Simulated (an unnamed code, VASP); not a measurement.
## One calculation of CsSnBr3, two programs

```
CELL_PARAMETERS angstrom
5.84115 0.00000 0.00000
0.00000 5.84115 0.00000
0.00000 0.00000 5.84115
ATOMIC_POSITIONS crystal
Cs 0.00000 0.00000 0.00000
Sn 0.50000 0.50000 0.50000
Br 0.50000 0.50000 0.00000
Br 0.50000 0.00000 0.50000
Br 0.00000 0.50000 0.50000
```

Alike in both runs: task single point; functional HSE06; k mesh 2 × 2 × 2; no spin polarisation.

```csv
,VASP,unnamed code
version,VASP 6.6.1,unnamed code
potentials or method,"VASP PAW PBE potentials, release 64 (Cs_sv, Sn_d, Br)","plane waves, PAW"
plane-wave cutoff (eV),400,420
occupations,"gaussian, width 0.01 eV",fixed
valence electrons in the cell,44,44
```

```csv
,VASP,unnamed code,unnamed code less VASP
gap on the k mesh at the Fermi level (eV),1.08,1.07,-0.011
pressure (GPa),1.7,1.8,+0.08
```

The unnamed code's warnings: stress exchange threshold loose, stress scf threshold loose.

The k mesh is coarse, so the values compare programs but aren't converged. Neither program's run includes spin-orbit coupling.

Run times:

|  | VASP | unnamed code |
| --- | --- | --- |
| wall time | not given | 9.8 s |
| run on | 1 core | 4 threads |
| processor | Intel Xeon 8259CL | Arm Neoverse V2 |
| launch command | `mpirun -np 1 vasp_std > vasp.out` | `dft run input.yaml --threads 4 --pin off --max-ram 4608MiB --backend cpu --events-out ev --progress --plain --runs-dir out` |

Each run was timed once on a shared host, so it is rough. A run may also have computed things that aren't shown. The unnamed code was a development build.
